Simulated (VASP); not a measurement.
A run of VASP 6.6.1 is set up as follows.

File INCAR:

```
PREC = Accurate
ENCUT = 520
EDIFF = 1E-7
ISMEAR = 0
SIGMA = 0.1
LREAL = False
LASPH = True
NELM = 60
ALGO = Normal
ISIF = 2
LWAVE = False
LCHARG = False
GGA = PE
NBANDS = 34
```

The input KPOINTS:

```
Automatic mesh
0
Gamma
  6 6 6
```

The input POSCAR:

```
In2GeO2
1.0
   -2.1123033000      2.1123033000      4.9812028500
    2.1123033000     -2.1123033000      4.9812028500
    2.1123033000      2.1123033000     -4.9812028500
In Ge O
2 1 2
Direct
    0.3750000000      0.3750000000      0.0000000000
    0.6250000000      0.6250000000      0.0000000000
    0.0000000000      0.0000000000      0.0000000000
    0.7500000000      0.2500000000      0.5000000000
    0.2500000000      0.7500000000      0.5000000000
```

Potentials or basis: VASP PAW PBE potentials, release 64 (In_d, Ge_d, O).

The run is started by

```console
$ cat potpaw_PBE.64/In_d/POTCAR potpaw_PBE.64/Ge_d/POTCAR potpaw_PBE.64/O/POTCAR > POTCAR
$ mpirun -np 1 vasp_std > vasp.out
```

(1) What does it give for the pressure?

(2) Predict the largest force.

(3) Estimate the band gap on the k mesh.

Results:

(1) -7.1 GPa.

(2) 4.796 eV/Å.

(3) zero (bands 26 and 27 overlap by 1.67 eV).

Caveat: the stress differs along the axes, from -12 to 3 GPa; spin-orbit coupling is left out, which moves the levels of the heavy elements; forces of over 1 eV/Å act on the atoms, so gaps and moduli don't describe the material at rest.

Run time: the PBE single point behind this (5 atoms in its input) took 3.1 min on one MPI rank of Intel Xeon Platinum 8259CL (Skylake/Cascade Lake). The host was shared with other jobs.
